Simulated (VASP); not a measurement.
Set up this calculation in VASP 6.6.1, as the native input.

| Property | Result |
| --- | --- |
| Task | single point |
| Functional | PBE-based global hybrid with 15 % exact exchange |
| Potentials or basis | VASP PAW PBE potentials, release 64 (K_sv, Cl) |
| Cutoff | 520 eV |
| k mesh | 6 × 6 × 2 |
| Occupations | gaussian, width 0.01 eV |
| Spin | no spin polarisation |
| Dipole correction | no |
| Grid for exact exchange (PRECFOCK) | Normal |
| Share of exact exchange | 0.15 |
| Further INCAR settings | ALGO = Normal; EDIFF = 1e-06; NBANDS = 24 |

Crystal: KCl.

```
CELL_PARAMETERS angstrom
5.34367 0.00000 0.00000
-2.67184 4.62776 0.00000
0.00000 0.00000 6.23905
ATOMIC_POSITIONS crystal
K 0.33333 0.66667 0.25000
K 0.66667 0.33333 0.75000
Cl 0.66667 0.33333 0.25000
Cl 0.33333 0.66667 0.75000
```

One way to write it, as run:

POSCAR

```
KCl
1.0
    5.3436721751      0.0000000000      0.0000000000
   -2.6718360875      4.6277558531      0.0000000000
    0.0000000000      0.0000000000      6.2390534000
K Cl
2 2
Direct
    0.3333333333      0.6666666667      0.2500000000
    0.6666666667      0.3333333333      0.7500000000
    0.6666666667      0.3333333333      0.2500000000
    0.3333333333      0.6666666667      0.7500000000
```

INCAR.step1

```
SYSTEM = KCl
PREC     = Accurate       ! precision mode
ENCUT    = 520            ! plane-wave cutoff, eV
EDIFF    = 1E-5           ! SCF threshold, eV
ISMEAR   = 0              ! smearing method
SIGMA    = 0.01           ! smearing width, eV
LREAL    = .False.        ! projectors in reciprocal space
LASPH    = .True.         ! aspherical terms in the spheres
NELM     = 80             ! most SCF steps
ALGO     = Normal         ! electronic algorithm
ISIF     = 2              ! what is computed and relaxed
LWAVE    = .True.         ! write WAVECAR
LCHARG   = .False.        ! write CHGCAR
GGA      = PE             ! functional
NBANDS   = 24             ! bands
KPAR     = 2
```

INCAR.step2

```
SYSTEM = KCl
PREC     = Accurate       ! precision mode
ENCUT    = 520            ! plane-wave cutoff, eV
EDIFF    = 1E-6           ! SCF threshold, eV
ISMEAR   = 0              ! smearing method
SIGMA    = 0.01           ! smearing width, eV
LREAL    = .False.        ! projectors in reciprocal space
LASPH    = .True.         ! aspherical terms in the spheres
NELM     = 80             ! most SCF steps
ALGO     = Normal         ! electronic algorithm
ISIF     = 2              ! what is computed and relaxed
LWAVE    = .False.        ! write WAVECAR
LCHARG   = .False.        ! write CHGCAR
GGA      = PE             ! functional
LHFCALC  = .True.         ! exact exchange
AEXX     = 0.15           ! exact-exchange fraction
PRECFOCK = Normal       
ISTART   = 1            
NBANDS   = 24             ! bands
KPAR     = 2
```

KPOINTS

```
regular mesh
0
Gamma
  6 6 2
  0 0 0
```

Potentials or basis: VASP PAW PBE potentials, release 64 (K_sv, Cl).

Run with:

```sh
$ cat potpaw_PBE.64/K_sv/POTCAR potpaw_PBE.64/Cl/POTCAR > POTCAR
$ cp INCAR.step1 INCAR
$ mpirun -np 2 vasp_std > vasp.out
$ cp INCAR.step2 INCAR
$ mpirun -np 2 vasp_std > vasp.out
```

Results of the run:

```json
{
 "Pressure": "0.4 GPa",
 "Band gap on the k mesh": "5.96 eV"
}
```

Caveat: the k points lie up to 0.50 Å⁻¹ apart; the PAW data sets were made with another functional, which shifts forces and pressure a little.

Run time: 38 min on 2 MPI ranks on Intel(R) Xeon(R) Platinum 8259CL CPU @ 2.50GHz (Skylake/Cascade Lake) (shared host), peak memory 0.32 GiB a rank.
